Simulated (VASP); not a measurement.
A run of VASP 6.6.1:

Contents of INCAR:

```
PREC = Accurate ; ENCUT = 520
EDIFF = 1E-6 ; ISMEAR = 0
SIGMA = 0.01 ; LREAL = Auto
LASPH = T ; NELM = 120
ALGO = Normal ; ISIF = 2
LWAVE = F ; LCHARG = T
GGA = PE ; LELF = T
LVHAR = T ; NBANDS = 94
NELECT = 144.0 ; GGA_COMPAT = F
ISYM = -1
```

Contents of KPOINTS:

```
explicit points
1
Reciprocal
  0.25000000   0.25000000   0.25000000 1
```

Contents of POSCAR:

```
B17BrN17
1.0
    7.4650312800      0.0000000000      0.0000000000
   -3.7325156400      6.4649067300      0.0000000000
    0.0000000000      0.0000000000      6.4954828800
B N Br
17 17 1
Direct
    0.1213953007      0.2074486271      0.2380129606
    0.1826221427      0.1150542695      0.7537977726
    0.1208008634      0.5375976491      0.2481086596
    0.2151345919      0.4676280871      0.8201248394
    0.1201848377      0.8720387879      0.2319710830
    0.2133855900      0.7935576045      0.7439105200
    0.4557420012      0.2086567315      0.2120206183
    0.5632599282      0.1176862148      0.7204107327
    0.4510317613      0.5450854615      0.1487407743
    0.4555216569      0.8720312920      0.2449101354
    0.5397525393      0.7879657575      0.8196079675
    0.7875024681      0.2059873715      0.2514116184
    0.8752740158      0.1197146058      0.7926520233
    0.7843562978      0.5376082482      0.2210079536
    0.8867695479      0.4663176429      0.7493334399
    0.7855089101      0.8713109399      0.2469232821
    0.8719537062      0.7800099971      0.7761553520
    0.0968943233      0.2374228042      0.8107512214
    0.2310532703      0.0946302478      0.2156924121
    0.1111199192      0.5722792158      0.7467221658
    0.2305916814      0.4273111275      0.2376720333
    0.0982851654      0.9011685562      0.7506013018
    0.2315509222      0.7617175253      0.2413921303
    0.5648882139      0.0960114996      0.2411231158
    0.4180900227      0.5842932518      0.9055484674
    0.5656163519      0.4276592797      0.1882404028
    0.4375514137      0.9027538261      0.7482987816
    0.5658653067      0.7624541645      0.2423559051
    0.7748701085      0.2358000252      0.7539756491
    0.8984978691      0.0951071778      0.2614624737
    0.7794896547      0.5699931307      0.7613302688
    0.8968693663      0.4283079561      0.2478436929
    0.7638299175      0.8978044536      0.8029378080
    0.8979923314      0.7614788026      0.2339772539
    0.4511924493      0.2936632278      0.6409751835
```

Potentials or basis: VASP PAW PBE potentials, release 64 (B, N, Br).

Command:

```console
$ cat potpaw_PBE.64/B/POTCAR potpaw_PBE.64/N/POTCAR potpaw_PBE.64/Br/POTCAR > POTCAR
$ mpirun -np 1 vasp_std > vasp.out
```

Hardware: 1 thread of Intel Xeon 8259CL, on a shared host.

**Question.** Estimate the wall time of this run.

**Answer.** It took 2.5 min on 1 thread of Intel Xeon 8259CL, with other jobs on the host, peak memory 0.37 GiB. Counts: scf iterations 17, k points 1.
